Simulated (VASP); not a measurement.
MgSe, 2 atoms in the cell. The structure is cubic, space group F-43m (No. 216). The conventional cell has a = 5.938 Å, b = 5.938 Å, c = 5.938 Å, α = 90.00°, β = 90.00°, γ = 90.00°. Mg (site symmetry -43m) has 4 Se at 2.57 Å within 3.4 Å. Se (site symmetry -43m) has 4 Mg at 2.57 Å within 3.4 Å. 

| Quantity | Value |
| --- | --- |
| Program | VASP 6.6.1 |
| Task | single point |
| Functional | r2SCAN |
| Potentials or basis | VASP PAW PBE potentials, release 64 (Mg, Se) |
| Cutoff | 660 eV |
| k mesh | 2 × 2 × 2 |
| Occupations | gaussian, width 0.01 eV |
| Spin | no spin polarisation |
| Dipole correction | no |
| Further INCAR settings | ALGO = Normal; EDIFF = 1e-06; NBANDS = 11 |

Potentials or basis: VASP PAW PBE potentials, release 64 (Mg, Se).

Launch:

```bash
$ cat potpaw_PBE.64/Mg/POTCAR potpaw_PBE.64/Se/POTCAR > POTCAR
$ cp INCAR.step1 INCAR
$ mpirun -np 1 vasp_std > vasp.out
$ cp INCAR.step2 INCAR
$ mpirun -np 1 vasp_std > vasp.out
```

Hardware: 1 thread of Intel Xeon 8259CL, with other jobs on the host.

Question: How long does it take, and how much memory?

Answer: Run time: 87 s on 1 thread of Intel Xeon 8259CL, with other jobs on the host, peak memory 0.21 GiB. Counts: k points 3.
